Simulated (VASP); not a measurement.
# Co2HPdO4 in VASP: relaxation of the atoms with PBEsol

Aim: the relaxation of the atoms of Co2HPdO4 with PBEsol.

Everything below comes from runs of VASP 6.6.1. Logs are shortened: lines on timing, memory, paths and dates and some standing lists are left out, and cuts for length are marked.

**1. The cell of the first run**

The cell holds a slab with vacuum, 8 atoms: a = 2.815 Å, b = 2.815 Å, c = 26.781 Å, α = 90.00°, β = 90.00°, γ = 120.00°.

**2. Relaxation of the atoms, PBEsol**

INCAR reads:

```
SYSTEM = Co2HPdO4
PREC = Accurate
ENCUT = 520
EDIFF = 1E-6
ISMEAR = 0
SIGMA = 0.1
LREAL = .FALSE.
LASPH = .TRUE.
NELM = 60
ALGO = Normal
ISIF = 2
LWAVE = .FALSE.
LCHARG = .FALSE.
LDIPOL = .TRUE.
IDIPOL = 3
DIPOL = 0.5 0.5 0.484
GGA = PS
IBRION = 2
NSW = 90
EDIFFG = -0.03
```

KPOINTS reads:

```
Automatic mesh
0
G
  12 12 1
  0 0 0
```

POSCAR reads:

```
Co2HPdO4
1.0
    2.8149341055      0.0000000000      0.0000000000
   -1.4074670527      2.4378044453      0.0000000000
    0.0000000000      0.0000000000     26.7806301527
O Co Pd H
4 2 1 1
Selective dynamics
Direct
    0.0000000000      0.0000000000      0.3173935771  F F F
    0.6666666667      0.3333333333      0.3885818984  F F F
    0.6666666667      0.3333333333      0.5366390523  T T T
    0.3333333333      0.6666666667      0.6059737673  T T T
    0.3333333333      0.6666666667      0.3529877377  F F F
    0.0000000000      0.0000000000      0.5731669845  T T T
    0.6666666667      0.3333333333      0.4625774266  T T T
    0.0000000000      0.0000000000      0.6321120619  T T T
```

Potentials or basis: VASP PAW PBE potentials, release 64 (O, Co, Pd, H).

Command:

```console
> cat potpaw_PBE.64/O/POTCAR potpaw_PBE.64/Co/POTCAR potpaw_PBE.64/Pd/POTCAR potpaw_PBE.64/H/POTCAR > POTCAR
> mpirun -np 1 vasp_std > vasp.out
```

OUTCAR:

```text
SYSTEM = Co2HPdO4
   PREC = Accurate
   ENCUT = 520
   EDIFF = 1E-6
   ISMEAR = 0
   LREAL = .FALSE.
   LASPH = .TRUE.
   NELM = 60
   ISIF = 2
   GGA = PS
   IBRION = 2
   NSW = 90
   EDIFFG = -0.03

 ion  position               nearest neighbor table
   1  0.000  0.000  0.317-   5 1.88   5 1.88   5 1.88
   2  0.667  0.333  0.389-   5 1.88   5 1.88   5 1.88   7 1.98
   3  0.667  0.333  0.537-   6 1.90   6 1.90   6 1.90   7 1.98
   4  0.333  0.667  0.606-   6 1.85   6 1.85   6 1.85
   5  0.333  0.667  0.353-   1 1.88   1 1.88   1 1.88   2 1.88   2 1.88   2 1.88
   6  0.000  0.000  0.573-   8 1.58   4 1.85   4 1.85   4 1.85   3 1.90   3 1.90   3 1.90
   7  0.667  0.333  0.463-   2 1.98   3 1.98
   8  0.000  0.000  0.632-   6 1.58

  LATTYP: Found a hexagonal cell.
 ALAT       =     2.8149341055
 C/A-ratio  =     9.5137680489

  Lattice vectors:

 A1 = (   2.8149341055,   0.0000000000,   0.0000000000)
 A2 = (  -1.4074670527,   2.4378044453,   0.0000000000)
 A3 = (   0.0000000000,   0.0000000000,  26.7806301527)

Analysis of symmetry for initial positions (statically):
=====================================================================
 Subroutine PRICEL returns:
 Original cell was already a primitive cell.

 Routine SETGRP: Setting up the symmetry group for a
 hexagonal supercell.

 Subroutine GETGRP returns: Found  6 space group operations
 (whereof  6 operations were pure point group operations)
 out of a pool of 24 trial point group operations.

The static configuration has the point symmetry C_3v.

Analysis of symmetry for dynamics (positions and initial velocities):
=====================================================================
 Subroutine PRICEL returns:
 Original cell was already a primitive cell.

 Routine SETGRP: Setting up the symmetry group for a
 hexagonal supercell.

 Subroutine GETGRP returns: Found  6 space group operations
 (whereof  6 operations were pure point group operations)
 out of a pool of 24 trial point group operations.

The dynamic configuration has the point symmetry C_3v.

Analysis of constrained symmetry for selective dynamics:
=====================================================================
 Subroutine PRICEL returns:
 Original cell was already a primitive cell.

 Routine SETGRP: Setting up the symmetry group for a
[... 137 lines left out ...]
   GGA     = PS    functional components
   LHFCALC =     F    Hartree Fock is set to
   AEXX    =    0.0000 exact exchange contribution
   IVDW    =     0    specifies the selected vdW correction
   LEPSILON=     F    determine dielectric tensor
   LRPA    =     F    only Hartree local field effects (RPA)
 conjugate gradient relaxation of ions
 non-spin polarized calculation
 Gauss-broadening in eV      SIGMA  =   0.10
  energy-cutoff  :      520.00
  volume of cell :      183.78
 maximum number of plane-waves:      4975
 NGX is ok and might be reduce to    24
   NGX = 11   NGY = 11   NGZ = 99

 dipolmoment           0.000000      0.000000      0.004355 electrons x Angstroem

--------------------------------------- Ionic step        1  -------------------------------------------

 number of electron      53.0000009 magnetization

 Free energy of the ion-electron system (eV)
  ---------------------------------------------------
  ext. energy  EPLUGINS =         0.00000000
  ---------------------------------------------------
  free energy    TOTEN  =       -50.45348460 eV

  energy without entropy =      -50.41932248  energy(sigma->0) =      -50.43640354

------------------------ aborting loop because EDIFF is reached ----------------------------------------

  FORCE on cell =-STRESS in cart. coord.  units (eV):
  Direction    XX          YY          ZZ          XY          YZ          ZX
  --------------------------------------------------------------------------------------
  -------------------------------------------------------------------------------------
  Total        2.4815283      2.4815283     -0.7162988      0.0000000      0.0000000      0.0000000
  in kB       21.6342542     21.6342542     -6.2447764      0.0000000      0.0000000      0.0000000
  external PRESSURE =      12.3412440 kB  Pullay stress =       0.0000000 kB
[... 107 lines left out ...]
  FREE ENERGIE OF THE ION-ELECTRON SYSTEM (eV)
  ---------------------------------------------------
  free  energy   TOTEN  =       -50.6914180342 eV

  energy  without entropy=      -50.6580543672  energy(sigma->0) =      -50.67473620

[... ionic steps 4 to 14 ...]

--------------------------------------- Ionic step       15  -------------------------------------------

 number of electron      53.0000002 magnetization

------------------------ aborting loop because EDIFF is reached ----------------------------------------
[... 79 lines left out ...]
--------------------------------------- Ionic step       17  -------------------------------------------

 number of electron      53.0000001 magnetization

 dipolmoment           0.000000      0.000000     -0.132275 electrons x Angstroem

 Free energy of the ion-electron system (eV)
  ---------------------------------------------------
  ext. energy  EPLUGINS =         0.00000000
  ---------------------------------------------------
  free energy    TOTEN  =       -50.72230520 eV

  energy without entropy =      -50.68964740  energy(sigma->0) =      -50.70597630

 E-fermi :  -0.9157     XC(G=0):  -5.1837

 val. band max:       -0.9174583497   @ k =   0.0833  -0.0000   0.0000
 cond. band min:      -0.8978845549   @ k =   0.0833   0.0833   0.0000
 fundamental gap:      0.0195737948
 Fermi energy:        -0.9157088466

 k-point     1 :       0.0000    0.0000    0.0000
  band No.  band energies     occupation
      1     -22.4572      2.00000
      2     -21.3759      2.00000
      3     -20.9027      2.00000
      4     -18.9321      2.00000
      5      -9.6140      2.00000
      6      -8.0656      2.00000
[... 635 lines left out ...]
     30       0.8057      0.00000
     31       0.9756      0.00000

------------------------ aborting loop because EDIFF is reached ----------------------------------------

 vacuum level on the upper side and lower side of the slab       (xc-potential included)        -1.907         1.517

  FORCE on cell =-STRESS in cart. coord.  units (eV):
  Direction    XX          YY          ZZ          XY          YZ          ZX
  --------------------------------------------------------------------------------------
  -------------------------------------------------------------------------------------
  Total       -0.5154151     -0.5154151     -0.7908931     -0.0000000      0.0000000     -0.0000000
  in kB       -4.4934489     -4.4934489     -6.8950982     -0.0000000      0.0000000     -0.0000000
  external PRESSURE =      -5.2939987 kB  Pullay stress =       0.0000000 kB
[... 23 lines left out ...]
  FREE ENERGIE OF THE ION-ELECTRON SYSTEM (eV)
  ---------------------------------------------------
  free  energy   TOTEN  =       -50.7223052037 eV

  energy  without entropy=      -50.6896474019  energy(sigma->0) =      -50.70597630

 reached required accuracy - stopping structural energy minimisation

 vacuum level on the upper side and lower side of the slab         3.127         6.626
```

OSZICAR:

```text
N       E                     dE             d eps       ncg     rms          rms(c)
DAV:   1     0.561650870293E+03    0.56165E+03   -0.24286E+04  1178   0.158E+03
DAV:   2     0.461367498056E+02   -0.51551E+03   -0.48821E+03  1383   0.397E+02
DAV:   3    -0.561642767367E+02   -0.10230E+03   -0.10036E+03  1717   0.194E+02
DAV:   4    -0.622098615158E+02   -0.60456E+01   -0.59619E+01  1438   0.504E+01
[... 266 lines left out ...]
DAV:   5    -0.507224190566E+02    0.24092E-03   -0.92051E-04  1902   0.329E-01    0.167E-01
DAV:   6    -0.507223152360E+02    0.10382E-03   -0.41473E-04  1952   0.178E-01    0.617E-02
DAV:   7    -0.507223112739E+02    0.39621E-05   -0.41417E-05  1832   0.922E-02    0.536E-02
DAV:   8    -0.507223050721E+02    0.62019E-05   -0.27092E-05  1514   0.380E-02    0.232E-02
DAV:   9    -0.507223052037E+02   -0.13163E-06   -0.51435E-06   673   0.155E-02
  17 F= -.50722305E+02 E0= -.50705976E+02  d E =-.225534E-03
```

CONTCAR:

```text
Co2HPdO4
   1.00000000000000
     2.8149341054999999    0.0000000000000000    0.0000000000000000
    -1.4074670526999999    2.4378044452999998    0.0000000000000000
     0.0000000000000000    0.0000000000000000   26.7806301526999988
  O               Co              Pd              H
     4     2     1     1
Selective dynamics
Direct
     0.0000000000000000    0.0000000000000000    0.3173935770999989   F   F   F
     0.6666666667000030    0.3333333332999970    0.3885818983999982   F   F   F
     0.6666666667000030    0.3333333332999970    0.5372458570021023   T   T   T
     0.3333333332999970    0.6666666667000030    0.6137390264549448   T   T   T
     0.3333333332999970    0.6666666667000030    0.3529877376999977   F   F   F
     1.0000000000000000    0.0000000000000000    0.5719905976164753   T   T   T
     0.6666666667000030    0.3333333332999970    0.4625036287722714   T   T   T
     0.0000000000000000    0.0000000000000000    0.6285722219367530   T   T   T

  0.00000000E+00  0.00000000E+00  0.00000000E+00
  0.00000000E+00  0.00000000E+00  0.00000000E+00
  0.00000000E+00  0.00000000E+00  0.00000000E+00
  0.00000000E+00  0.00000000E+00  0.00000000E+00
  0.00000000E+00  0.00000000E+00  0.00000000E+00
  0.00000000E+00  0.00000000E+00  0.00000000E+00
  0.00000000E+00  0.00000000E+00  0.00000000E+00
  0.00000000E+00  0.00000000E+00  0.00000000E+00
```

Wall time 67 min (1 thread of Intel Xeon 8259CL, shared host); peak memory 0.43 GiB.

Results:

```yaml
Free_energy: -50.7223 eV
Energy_gained_by_relaxing: 33.6 meV/atom
Ionic_steps: 17
Band_gap_on_the_k_mesh: zero (an odd number of electrons rules out a gap without spin polarisation)
```

Step by step:
| step | energy change (eV) | largest force on free atoms (eV/Å) | pressure (GPa) |
| --- | --- | --- | --- |
| 1 | 0.0000 | 1.9801 | 1.23 |
| 2 | -0.1984 | 0.8878 | 0.31 |
| 3 | -0.2379 | 1.0062 | -0.17 |
| 4 | -0.2411 | 0.8143 | -0.55 |
| 5 | -0.2661 | 0.1817 | -0.41 |
| 6 | -0.2676 | 0.0669 | -0.34 |
| 7 | -0.2678 | 0.0871 | -0.30 |
| 8 | -0.2681 | 0.0340 | -0.29 |
| 9 | -0.2681 | 0.0389 | -0.30 |
| 10 | -0.2682 | 0.0364 | -0.31 |
| 11 | -0.2683 | 0.0463 | -0.30 |
| 12 | -0.2684 | 0.0401 | -0.32 |
| 13 | -0.2685 | 0.0388 | -0.36 |
| 14 | -0.2685 | 0.0770 | -0.45 |
| 15 | -0.2686 | 0.0572 | -0.42 |
| 16 | -0.2687 | 0.0400 | -0.45 |
| 17 | -0.2688 | 0.0161 | -0.53 |

Final structure:
```xyz
8
Lattice="2.8149 0.0000 0.0000 -1.4075 2.4378 0.0000 0.0000 0.0000 26.7806" Properties=species:S:1:pos:R:3 pbc="T T T"
O     0.0000    0.0000    8.5000
O     1.4075    0.8126   10.4065
O     1.4075    0.8126   14.3878
O     0.0000    1.6252   16.4363
Co    0.0000    1.6252    9.4532
Co    2.8149    0.0000   15.3183
Pd    1.4075    0.8126   12.3861
H     0.0000    0.0000   16.8336
```

Caveat: the PAW data sets were made with another functional, which shifts forces and pressure a little; an odd number of electrons without spin polarisation forces a metal; a magnetic or distorted state may lie lower; the run has no spin polarisation; semilocal functionals often make such compounds metallic where correlation or magnetic order opens a gap, which also shifts bond lengths. Spin polarisation is off, so any magnetic state and its effect on volume and gap are missing.
